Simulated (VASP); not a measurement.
A run of VASP 6.6.1 is set up as follows.

INCAR

```
SYSTEM = MoN2
PREC = Accurate ; ENCUT = 520
EDIFF = 1E-6 ; ISMEAR = 0
SIGMA = 0.15 ; LREAL = .False.
LASPH = .True. ; NELM = 80
ALGO = Normal ; ISIF = 2
LWAVE = .False. ; LCHARG = .False.
GGA = PE ; NBANDS = 33
```

KPOINTS

```
Automatic mesh
0
Gamma
  12 12 18
  0 0 0
```

The input POSCAR:

```
MoN2
1.0
    4.3330619473     -0.0216653097      0.0000000000
   -0.0216653097      4.3330619473      0.0000000000
    0.0000000000      0.0000000000      2.7518917152
Mo N
2 4
Direct
    0.5000000000      0.5000000000      0.0000000000
    0.0000000000      0.0000000000      0.0000000000
    0.8879039728      0.3879039728      0.5000000000
    0.1120960272      0.6120960272      0.5000000000
    0.3879039728      0.1120960272      0.5000000000
    0.6120960272      0.8879039728      0.5000000000
```

Potentials or basis: VASP PAW PBE potentials, release 64 (Mo_sv, N).

Launch:

```bash
$ cat potpaw_PBE.64/Mo_sv/POTCAR potpaw_PBE.64/N/POTCAR > POTCAR
$ mpirun -np 1 vasp_std > vasp.out
```

Task: Estimate the band gap on the k mesh.

Result: Zero (bands 24 and 25 overlap by 2.21 eV).

Task: Predict the pressure.

Result: 0.6 GPa.

Stress tensor (GPa, compression positive):
```
0.73 2.80 0.00
2.80 0.73 0.00
0.00 0.00 0.42
```

Caveat: the cell differs from its parent crystal (strain -0.0100 x Voigt [0, 0, 0, 0, 0, 1]).

Run time: the PBE single point behind this (6 atoms in its input) took 2.8 min on one MPI rank of Intel Xeon 6975P-C (Granite Rapids). The host was shared, so the time is rough.
